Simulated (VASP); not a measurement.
# RaSbPt (P-6m2) in VASP: a series of runs

The runs below take RaSbPt through relaxation of shape and atoms at fixed volume, single point, with PBE.

All numbers are computed with VASP 6.6.1; they aren't measurements. Logs are shortened: lines on timing, memory, paths and dates and some standing lists are left out, and cuts for length are marked.

### 1 The cell of the first run

Symmetry: P-6m2, No. 187, hexagonal system. Conventional cell: a = 4.700 Å, b = 4.700 Å, c = 5.517 Å, α = 90.00°, β = 90.00°, γ = 120.00°. Ra (site symmetry -6m2) has 6 Pt at 3.87 Å and 6 Sb at 3.87 Å and 6 Ra at 4.70 Å within 5.1 Å. Pt (site symmetry -6m2) has 3 Sb at 2.71 Å within 3.6 Å. Within 3.6 Å of Sb (site symmetry -6m2) lie 3 Pt at 2.71 Å.

### 2 Relaxation of shape and atoms at fixed volume, PBE (35.18 Å³/atom)

INCAR

```
SYSTEM = RaSbPt
  PREC = Accurate
  ENCUT = 500
  EDIFF = 1E-7
  ISMEAR = 0
  SIGMA = 0.05
  LREAL = .FALSE.
  LASPH = .TRUE.
  NELM = 120
  ALGO = Normal
  ISIF = 4
  LWAVE = .FALSE.
  LCHARG = .FALSE.
  GGA = PE
  IBRION = 2
  NSW = 60
  EDIFFG = -0.04
  GGA_COMPAT = .FALSE.
  NELMIN = 4
```

KPOINTS

```
Automatic mesh
0
G
  4 4 4
  0 0 0
```

POSCAR

```
RaSbPt
1.0
    4.6999483019      0.0000000000      0.0000000000
   -2.3499741510      4.0702746259      0.0000000000
    0.0000000000      0.0000000000      5.5174232439
Ra Pt Sb
1 1 1
Direct
    0.0000000000      0.0000000000      0.0000000000
    0.3333333333      0.6666666667      0.5000000000
    0.6666666667      0.3333333333      0.5000000000
```

Potentials or basis: VASP PAW PBE potentials, release 64 (Ra_sv, Pt, Sb).

The run is started by

```sh
$ cat potpaw_PBE.64/Ra_sv/POTCAR potpaw_PBE.64/Pt/POTCAR potpaw_PBE.64/Sb/POTCAR > POTCAR
$ mpirun -np 1 vasp_std > vasp.out
```

OUTCAR:

```text
SYSTEM = RaSbPt
   PREC = Accurate
   ENCUT = 500
   EDIFF = 1E-7
   ISMEAR = 0
   LREAL = .FALSE.
   LASPH = .TRUE.
   NELM = 120
   ISIF = 4
   GGA = PE
   IBRION = 2
   NSW = 60
   EDIFFG = -0.04
   NELMIN = 4

 ion  position               nearest neighbor table
   1  0.000  0.000  0.000-
   2  0.333  0.667  0.500-   3 2.71   3 2.71   3 2.71
   3  0.667  0.333  0.500-   2 2.71   2 2.71   2 2.71

  LATTYP: Found a hexagonal cell.
 ALAT       =     4.6999483019
 C/A-ratio  =     1.1739327519

  Lattice vectors:

 A1 = (   4.6999483019,   0.0000000000,   0.0000000000)
 A2 = (  -2.3499741510,   4.0702746259,   0.0000000000)
 A3 = (   0.0000000000,   0.0000000000,   5.5174232439)

Analysis of symmetry for initial positions (statically):
=====================================================================
 Subroutine PRICEL returns:
 Original cell was already a primitive cell.

 Routine SETGRP: Setting up the symmetry group for a
 hexagonal supercell.

 Subroutine GETGRP returns: Found 12 space group operations
 (whereof 12 operations were pure point group operations)
 out of a pool of 24 trial point group operations.

The static configuration has the point symmetry D_3h.

Analysis of symmetry for dynamics (positions and initial velocities):
=====================================================================
 Subroutine PRICEL returns:
 Original cell was already a primitive cell.

 Routine SETGRP: Setting up the symmetry group for a
 hexagonal supercell.

 Subroutine GETGRP returns: Found 12 space group operations
 (whereof 12 operations were pure point group operations)
 out of a pool of 24 trial point group operations.

The dynamic configuration has the point symmetry D_3h.

 Subroutine INISYM returns: Found 12 space group operations
 (whereof 12 operations are pure point group operations),
 and found     1 'primitive' translations

----------------------------------------------------------------------------------------

                                     Primitive cell

  volume of cell :     105.5487

  direct lattice vectors                    reciprocal lattice vectors
     4.699948302  0.000000000  0.000000000     0.212768298  0.122841834  0.000000000
    -2.349974151  4.070274626  0.000000000     0.000000000  0.245683668  0.000000000
     0.000000000  0.000000000  5.517423244     0.000000000  0.000000000  0.181244026

  length of vectors
     4.699948302  4.699948302  5.517423244     0.245683668  0.245683668  0.181244026

  position of ions in fractional coordinates (direct lattice)
     0.000000000  0.000000000  0.000000000
     0.333333333  0.666666667  0.500000000
     0.666666667  0.333333333  0.500000000

  ion indices of the primitive-cell ions
   primitive index   ion index
                 1           1
                 2           2
                 3           3

----------------------------------------------------------------------------------------

 KPOINTS: Automatic mesh

Automatic generation of k-mesh.
 Grid dimensions read from file:
 generate k-points for:    4    4    4

 Generating k-lattice:

  Cartesian coordinates                     Fractional coordinates (reciprocal lattice)
     0.053192074  0.030710459  0.000000000     0.250000000  0.000000000  0.000000000
     0.000000000  0.061420917  0.000000000     0.000000000  0.250000000  0.000000000
[... 45 lines left out ...]
   EDIFF  = 0.1E-06   stopping-criterion for ELM
   LREAL  =      F    real-space projection
   EDIFFG = -.4E-01   stopping-criterion for IOM
   NSW    =     60    number of steps for IOM
   IBRION =      2    ionic relax: 0-MD 1-quasi-New 2-CG
   NFREE  =      1    steps in history (QN), initial steepest desc. (CG)
   ISIF   =      4    stress and relaxation
   ISYM   =      2    0-nonsym 1-usesym 2-fastsym
   POTIM  = 0.5000    time-step for ionic-motion
   TEBEG  =    0.0;   TEEND  =   0.0 temperature during run
   PSTRESS=    0.0 pullay stress
   NELECT =      25.0000    total number of electrons
   NUPDOWN=      -1.0000    fix difference up-down
   EMIN   =  10.00;   EMAX   =-10.00  energy-range for DOS
   EFERMI =   0.00;   METHOD = LEGACY
   ISMEAR =     0;   SIGMA  =   0.05  broadening in eV -4-tet -1-fermi 0-gaus
   EFERMI_NEDOS =   21; number of points for ismear=-14 and -15
   IALGO  =     38    algorithm
   IMIX   =      4    mixing-type and parameters
     AMIX     =   0.40;   BMIX     =  1.00
     AMIX_MAG =   1.60;   BMIX_MAG =  1.00
  volume/ion in A,a.u.               =      35.18       237.43
  Fermi-wavevector in a.u.,A,eV,Ry     =   1.012909  1.914121 13.959371  1.025985
  Thomas-Fermi vector in A             =   2.146047
   LORBIT       =      0    0 simple, 1 ext, 2 COOP (PROOUT), +10 PAW based schemes
   GGA     = PE    functional components
   LHFCALC =     F    Hartree Fock is set to
   AEXX    =    0.0000 exact exchange contribution
   IVDW    =     0    specifies the selected vdW correction
   LEPSILON=     F    determine dielectric tensor
   LRPA    =     F    only Hartree local field effects (RPA)
 conjugate gradient relaxation of ions
 non-spin polarized calculation
 Gauss-broadening in eV      SIGMA  =   0.05
  energy-cutoff  :      500.00
  volume of cell :      105.55
 maximum number of plane-waves:      2702
 NGX is ok and might be reduce to    36
   NGX = 17   NGY = 17   NGZ = 21

--------------------------------------- Ionic step        1  -------------------------------------------

 number of electron      25.0000000 magnetization

 Free energy of the ion-electron system (eV)
  ---------------------------------------------------
  ext. energy  EPLUGINS =         0.00000000
  ---------------------------------------------------
  free energy    TOTEN  =       -14.03604839 eV

  energy without entropy =      -14.03604839  energy(sigma->0) =      -14.03604839

------------------------ aborting loop because EDIFF is reached ----------------------------------------

  FORCE on cell =-STRESS in cart. coord.  units (eV):
  Direction    XX          YY          ZZ          XY          YZ          ZX
  --------------------------------------------------------------------------------------
  -------------------------------------------------------------------------------------
  Total       -2.5725951     -2.5725951     -2.8248916      0.0000000     -0.0000000     -0.0000000
  in kB      -39.0507093    -39.0507093    -42.8804445      0.0000000     -0.0000000     -0.0000000
  external PRESSURE =     -40.3272877 kB  Pullay stress =       0.0000000 kB

 VOLUME and BASIS-vectors are now :
 -----------------------------------------------------------------------------
  energy-cutoff  :      500.00
  volume of cell :      105.55
      direct lattice vectors                 reciprocal lattice vectors
     4.699948302  0.000000000  0.000000000     0.212768298  0.122841834  0.000000000
    -2.349974151  4.070274626  0.000000000     0.000000000  0.245683668  0.000000000
     0.000000000  0.000000000  5.517423244     0.000000000  0.000000000  0.181244026

 POSITION                                       TOTAL-FORCE (eV/Angst)
 -----------------------------------------------------------------------------------
      0.00000      0.00000      0.00000         0.000000      0.000000      0.000000
     -0.00000      2.71352      2.75871        -0.000000      0.000000      0.000000
      2.34997      1.35676      2.75871        -0.000000     -0.000000      0.000000
 -----------------------------------------------------------------------------------
    total drift:                               -0.000000      0.000000     -0.000000

  FREE ENERGIE OF THE ION-ELECTRON SYSTEM (eV)
  ---------------------------------------------------
  free  energy   TOTEN  =       -14.0360483889 eV

  energy  without entropy=      -14.0360483886  energy(sigma->0) =      -14.03604839

--------------------------------------- Ionic step        2  -------------------------------------------

 number of electron      25.0000000 magnetization

 Free energy of the ion-electron system (eV)
  ---------------------------------------------------
  ext. energy  EPLUGINS =         0.00000000
  ---------------------------------------------------
  free energy    TOTEN  =       -14.03648113 eV

  energy without entropy =      -14.03648113  energy(sigma->0) =      -14.03648113

 E-fermi :   4.9915     XC(G=0):  -9.2162

 val. band max:        4.7949252735   @ k =   0.2500   0.2500   0.0000
 cond. band min:       5.1883385316   @ k =   0.2500   0.0000   0.5000
 fundamental gap:      0.3934132581
 Fermi energy:         4.9915484677

 k-point     1 :       0.0000    0.0000    0.0000
  band No.  band energies     occupation
      1     -25.1043      2.00000
      2      -6.8223      2.00000
      3      -6.7207      2.00000
      4      -6.7207      2.00000
      5      -4.8115      2.00000
      6       1.1503      2.00000
[... 205 lines left out ...]
      3      -6.8825      2.00000
      4      -6.8485      2.00000
      5      -3.9937      2.00000
      6       0.5949      2.00000
[... 8 lines left out ...]
     15       8.6593      0.00000
     16       9.1099      0.00000

------------------------ aborting loop because EDIFF is reached ----------------------------------------

  FORCE on cell =-STRESS in cart. coord.  units (eV):
  Direction    XX          YY          ZZ          XY          YZ          ZX
  --------------------------------------------------------------------------------------
  -------------------------------------------------------------------------------------
  Total       -2.6678060     -2.6678060     -2.7386975      0.0000000     -0.0000000      0.0000000
  in kB      -40.4959631    -40.4959631    -41.5720608      0.0000000     -0.0000000      0.0000000
  external PRESSURE =     -40.8546624 kB  Pullay stress =       0.0000000 kB

 VOLUME and BASIS-vectors are now :
 -----------------------------------------------------------------------------
  energy-cutoff  :      500.00
  volume of cell :      105.55
      direct lattice vectors                 reciprocal lattice vectors
     4.706313051  0.000000000 -0.000000000     0.212480553  0.122675705  0.000000000
    -2.353156525  4.075786660  0.000000000    -0.000000000  0.245351409  0.000000000
     0.000000000 -0.000000000  5.502509970     0.000000000 -0.000000000  0.181735245

 POSITION                                       TOTAL-FORCE (eV/Angst)
 -----------------------------------------------------------------------------------
      0.00000      0.00000     -0.00000        -0.000000      0.000000     -0.000000
     -0.00000      2.71719      2.75125        -0.000000      0.000000      0.000000
      2.35316      1.35860      2.75125         0.000000     -0.000000      0.000000
 -----------------------------------------------------------------------------------
    total drift:                               -0.000000      0.000000     -0.000000

  FREE ENERGIE OF THE ION-ELECTRON SYSTEM (eV)
  ---------------------------------------------------
  free  energy   TOTEN  =       -14.0364811325 eV

  energy  without entropy=      -14.0364811315  energy(sigma->0) =      -14.03648113

 reached required accuracy - stopping structural energy minimisation
```

Wall time 93 s (1 thread of Intel Xeon 8259CL, shared host); peak memory 0.25 GiB.

Results:

* Free energy: -14.0365 eV
* Energy gained by relaxing: 0.1 meV/atom
* Ionic steps: 2
* Pressure after relaxing: -4.1 GPa
* Band gap on the k mesh: zero (an odd number of electrons rules out a gap without spin polarisation)

Stress tensor (GPa, compression positive):
```
-4.05  0.00  0.00
 0.00 -4.05  0.00
 0.00  0.00 -4.16
```

The path:
| step | energy change (eV) | largest force (eV/Å) | pressure (GPa) | volume (Å³) |
| --- | --- | --- | --- | --- |
| 1 | 0.0000 | 0.0000 | -4.03 | 105.55 |
| 2 | -0.0004 | 0.0000 | -4.09 | 105.55 |

Final structure:
```
CELL_PARAMETERS angstrom
4.70631 0.00000 0.00000
-2.35316 4.07579 0.00000
0.00000 0.00000 5.50251
ATOMIC_POSITIONS crystal
Ra 0.00000 0.00000 0.00000
Pt 0.33333 0.66667 0.50000
Sb 0.66667 0.33333 0.50000
```

Levels at points of the mesh, in eV from the Fermi level:
```csv
k point,band 9,band 10,band 11,band 12,band 13,band 14,band 15,band 16
"(0.00, 0.00, 0.00)",-2.16,-2.16,-1.17,0.72,0.96,1.18,1.18,4.30
"(0.50, 0.00, 0.00)",-2.42,-2.26,-2.17,-0.48,-0.32,1.29,2.67,2.87
"(0.00, 0.00, 0.50)",-2.18,-2.18,-1.91,1.39,1.78,1.78,2.26,3.11
"(0.50, 0.00, 0.50)",-2.29,-2.13,-1.99,-0.95,-0.36,0.64,3.12,4.11
```

Caveat: the k points lie up to 0.39 Å⁻¹ apart in the final cell, too coarse for converged energies and pressures of a metal; spin-orbit coupling is left out, which moves the levels of the heavy elements.

### 3 Relaxation of shape and atoms at fixed volume, PBE

This run uses another cell than the first one, of 36.44 Å³/atom.

INCAR

```
SYSTEM = RaSbPt
  PREC = Accurate
  ENCUT = 500
  EDIFF = 1E-7
  ISMEAR = 0
  SIGMA = 0.05
  LREAL = .False.
  LASPH = .True.
  NELM = 120
  ALGO = Normal
  ISIF = 4
  LWAVE = .False.
  LCHARG = .False.
  GGA = PE
  IBRION = 2
  NSW = 60
  EDIFFG = -0.04
  GGA_COMPAT = .False.
  NELMIN = 4
```

KPOINTS

```
Automatic mesh
0
Gamma
  4 4 4
  0 0 0
```

POSCAR

```
RaSbPt
1.0
    4.8719388193      0.0000000000      0.0000000000
   -2.4359694097      4.2192227832      0.0000000000
    0.0000000000      0.0000000000      5.3181875763
Ra Pt Sb
1 1 1
Direct
    0.0000000000      0.0000000000      0.0000000000
    0.3333333333      0.6666666667      0.5000000000
    0.6666666667      0.3333333333      0.5000000000
```

Potentials or basis: VASP PAW PBE potentials, release 64 (Ra_sv, Pt, Sb).

The run is started by

```sh
$ cat potpaw_PBE.64/Ra_sv/POTCAR potpaw_PBE.64/Pt/POTCAR potpaw_PBE.64/Sb/POTCAR > POTCAR
$ mpirun -np 1 vasp_std > vasp.out
```

It took 2 min on 1 thread of Intel Xeon 8259CL, shared host; peak memory 0.24 GiB.

The run converged. Its results:

```
Free energy               : -13.9271 eV
Energy gained by relaxing : 26.5 meV/atom
Ionic steps               : 3
Pressure after relaxing   : -5.2 GPa
Band gap on the k mesh    : zero (an odd number of electrons rules out a gap without spin polarisation)
```

Step by step:
```
step  energy change (eV)  largest force (eV/Å)  pressure (GPa)  volume (Å³)
   1              0.0000                0.0000           -5.86       109.32
   2             -0.0680                0.0000           -5.49       109.32
   3             -0.0795                0.0000           -5.21       109.32
```

Final structure:
```xyz
3
Lattice="4.7500 0.0000 0.0000 -2.3750 4.1137 0.0000 0.0000 0.0000 5.5946" Properties=species:S:1:pos:R:3 pbc="T T T"
Ra   -2.3750    4.1137    5.5946
Pt    0.0000    2.7424    2.7973
Sb    2.3750    1.3712    2.7973
```

Levels at points of the mesh, in eV from the Fermi level:
```
           k point  band 10  band 11  band 12  band 13  band 14  band 15
(0.00, 0.00, 0.00)    -2.08    -1.20     0.62     0.87     1.17     1.17
(0.50, 0.00, 0.00)    -2.18    -2.11    -0.47    -0.33     1.26     2.60
(0.00, 0.00, 0.50)    -2.11    -1.86     1.25     1.73     1.73     2.15
(0.50, 0.00, 0.50)    -2.07    -1.94    -0.90    -0.37     0.59     3.00
```

Caveat: the k points lie up to 0.38 Å⁻¹ apart in the final cell, too coarse for converged energies and pressures of a metal; spin-orbit coupling is left out, which moves the levels of the heavy elements.

### 4 Single point, PBE (30.06 Å³/atom)

This run uses another cell than the first one, of 30.06 Å³/atom.

INCAR

```
PREC = Accurate
ENCUT = 500
EDIFF = 1E-6
ISMEAR = 0
SIGMA = 0.05
LREAL = F
LASPH = T
NELM = 120
ALGO = Normal
ISIF = 2
LWAVE = F
LCHARG = F
GGA = PE
NBANDS = 20
GGA_COMPAT = F
```

KPOINTS

```
Automatic mesh
0
Gamma
  8 8 8
```

POSCAR

```
RaSbPt
1.0
    4.5726702203      0.0000000000      0.0000000000
   -2.2863351102      3.9600485739      0.0000000000
    0.0000000000      0.0000000000      4.9796197109
Ra Pt Sb
1 1 1
Direct
    0.0000000000      0.0000000000      0.0000000000
    0.3333333333      0.6666666667      0.5000000000
    0.6666666667      0.3333333333      0.5000000000
```

The run is started by

```sh
$ cat potpaw_PBE.64/Ra_sv/POTCAR potpaw_PBE.64/Pt/POTCAR potpaw_PBE.64/Sb/POTCAR > POTCAR
$ mpirun -np 1 vasp_std > vasp.out
```

Run time: 2.2 min. Hardware: 1 thread of Intel Xeon 8259CL, shared host; peak memory 0.29 GiB.

It converged, with:

- Free energy: -14.0590 eV
- Pressure: 3.4 GPa
- Band gap on the k mesh: zero (an odd number of electrons rules out a gap without spin polarisation)

Levels at points of the mesh, in eV from the Fermi level:
| k point | band 8 | band 9 | band 10 | band 11 | band 12 | band 13 | band 14 | band 15 | band 16 | band 17 |
| --- | --- | --- | --- | --- | --- | --- | --- | --- | --- | --- |
| (0.00, 0.00, 0.00) | -2.80 | -2.36 | -2.36 | -0.66 | 0.90 | 1.21 | 1.21 | 1.91 | 4.93 | 4.93 |
| (0.50, 0.00, 0.00) | -3.10 | -2.55 | -2.47 | -2.32 | -0.31 | -0.08 | 1.58 | 3.24 | 4.01 | 5.07 |
| (0.00, 0.00, 0.50) | -3.29 | -2.40 | -2.40 | -1.95 | 2.01 | 2.01 | 2.10 | 3.10 | 3.66 | 3.66 |
| (0.50, 0.00, 0.50) | -3.20 | -2.31 | -2.25 | -2.01 | -1.11 | -0.29 | 1.12 | 3.79 | 5.37 | 6.28 |

Caveat: the cell stands under pressure; spin-orbit coupling is left out, which moves the levels of the heavy elements.

(Part 1 of 2 ends here.)

The gap in the log of VASP goes by the Fermi energy; the results here count the filled bands.